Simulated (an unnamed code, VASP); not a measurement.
One calculation of HgPt, two programs

```xyz
2
Lattice="2.9710 0.0000 0.0000 0.0000 2.9710 0.0000 0.0000 0.0000 3.8250" Properties=species:S:1:pos:R:3 pbc="T T T"
Hg   -0.3120   -0.3120   -0.4016
Pt    1.7975    1.7975    2.3141
```

Alike in both runs: task single point; functional LDA; k mesh 10 × 10 × 8; occupations fermi-dirac, width 0.05 eV; no spin polarisation.

```csv
,VASP,unnamed code
version,VASP 6.6.1,unnamed code
potentials or method,"VASP PAW LDA potentials, release 64 (Hg, Pt)","PAW with other files of the unnamed code's library (level accurate), scalar-relativistic"
plane-wave cutoff (eV),520,1000
valence electrons in the cell,22,38
```

|  | VASP | unnamed code | unnamed code less VASP |
| --- | --- | --- | --- |
| pressure (GPa) | 217.3 | 280.6 | +63.32 |
| traceless stress, the component that is largest in VASP (GPa) | 199.45 | 266.95 | +67.499 |
| rms of the force components (eV/Å) | 43.226 | 57.440 | +14.2141 |

LDA's correlation is that of Perdew and Zunger in VASP and of Perdew and Wang (1992) in the unnamed code. Atom by atom the forces differ by 14.223 eV/Å (rms over components). The pressures are high and differ by over a tenth, so treat them with care. VASP's potentials hold 22 valence electrons a cell and the unnamed code's 38, so a difference there can come from the potentials and not from the codes.

Spin-orbit coupling is off throughout. Noted on VASP's run: the cell as given lies far from equilibrium.

Time and hardware:

- unnamed code: 52 s of wall time on 1 thread of an Arm Neoverse V1, started by `dft run input.yaml --threads 1 --pin off --max-ram 2048MiB --backend cpu --events-out ev --progress --plain --runs-dir out`.

Each run was timed once on a shared host, so it is rough. A time includes anything else that the run computed. The unnamed code was a development build.
